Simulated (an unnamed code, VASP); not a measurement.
Two plane-wave programs on MgCd2SeS2

```
Mg Cd Se S
1.0
     5.14158    0.00000    0.00000
     0.00000    5.14158    0.00000
     0.00000    0.00000    5.55182
Mg Cd Se S
1 2 1 2
Direct
  0.00000 0.00000 0.50000
  0.50000 0.50000 0.25877
  0.50000 0.50000 0.74123
  0.00000 0.00000 0.00000
  0.00000 0.50000 0.00000
  0.50000 0.00000 0.00000
```

Change from the starting cell: species swapped into the LaAl2BRu2 type (P4/mmm, No. 123).

Alike in both runs: functional PBE; k mesh 8 × 8 × 8; occupations gaussian, width 0.1 eV; no spin polarisation.

The unnamed code relaxed the structure, and its values are those at the end. VASP's run is a single point on that final structure, the one shown.

|  | VASP | unnamed code |
| --- | --- | --- |
| version | VASP 6.6.1 | unnamed code |
| potentials or method | VASP PAW PBE potentials, release 64 (Mg, Cd, Se, S) | scalar-relativistic, plane waves, PAW |
| plane-wave cutoff (eV) | 520 | 420 |
| valence electrons in the cell | 44 | 78 |

VASP gave:

| Property | Result |
| --- | --- |
| gap on the k mesh at the Fermi level (eV) | none |
| pressure (GPa) | 0.1 |
| rms of the force components (eV/Å) | 0.002 |

Question: What did the unnamed code give for the same quantities?

Answer: gap on the k mesh at the Fermi level (eV): none; pressure (GPa): 0.0; rms of the force components (eV/Å): 0.003.

A gap of «none» marks a metal or a gap that the smearing closes. VASP's potentials hold 44 valence electrons a cell and the unnamed code's 78, so a difference there can come from the potentials and not from the codes.

Time and hardware:

- unnamed code: 180 s of wall time on 1 thread of an Arm Neoverse V1, started by `dft run input.yaml --threads 1 --pin off --max-ram 2560MiB --backend cpu --events-out ev --progress --plain --runs-dir out`.

Each run was timed once on a shared host, so it is rough. The unnamed code's time covers its whole relaxation, of 5 steps. The unnamed code was a development build.
